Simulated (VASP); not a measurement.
# LaWO4: single point with PBE

LaWO4:

```
W La O
1.0
     0.00058    5.56621    0.00022
     5.56884    0.00058   -0.00105
     2.78587    2.78315   -6.14780
W La O
2 2 8
Direct
  0.37961 0.13131 0.74314
  0.62680 0.88119 0.25012
  0.86819 0.62909 0.74262
  0.12205 0.37910 0.25931
  0.22820 0.35445 0.56778
  0.83487 0.21178 0.09126
  0.70161 0.04844 0.57831
  0.54933 0.70956 0.09236
  0.75821 0.62957 0.42321
  0.13653 0.81406 0.92221
  0.29444 0.93333 0.41489
  0.41071 0.28820 0.91143
```

| Property | Result |
| --- | --- |
| Program | VASP 6.6.1 |
| Task | single point |
| Functional | PBE |
| Potentials or basis | VASP PAW PBE potentials, release 64 (W_sv, La, O) |
| Cutoff | 520 eV |
| k mesh | 3 × 3 × 3 |
| Occupations | gaussian, width 0.1 eV |
| Spin | no spin polarisation |

The pressure is -7.7 GPa and the largest force is 1.511 eV/Å. The band gap on the k mesh is zero (band 49 reaches 7.37 eV, above the bottom of band 50 at 7.25 eV).

Forces in eV/Å, atoms in the order of the input:
```
W   -1.326 -0.469  0.551
W   -0.837 -1.082  0.359
La   0.228  0.144 -0.287
La  -0.085 -0.100  0.365
O    0.170 -0.488 -0.569
O    0.296  0.092 -0.045
O    0.161 -0.042 -0.620
O    0.380  0.309 -0.235
O   -0.230  1.027 -0.033
O   -0.010  0.128  0.609
O    0.173 -0.292  0.231
O    1.082  0.773 -0.324
```

Stress tensor (GPa, compression positive):
```
-6.26 -0.33 -0.36
-0.33 -7.01 -0.77
-0.36 -0.77 -9.75
```

Levels at points of the mesh, in eV from the Fermi level:
```tsv
k point	band 46	band 47	band 48	band 49	band 50	band 51	band 52	band 53
(0.00, 0.00, 0.00)	-4.60	-4.22	-4.13	0.04	0.11	0.15	0.26	0.59
```

Run time: 6.7 min on 1 thread of AMD EPYC 7R13 Processor (Zen 3), with other jobs on the host, peak memory 0.35 GiB.

Caveat: the k points lie up to 0.41 Å⁻¹ apart; spin-orbit coupling is left out, which moves the levels of the heavy elements; forces of over 1 eV/Å act on the atoms, so gaps and moduli don't describe the material at rest.
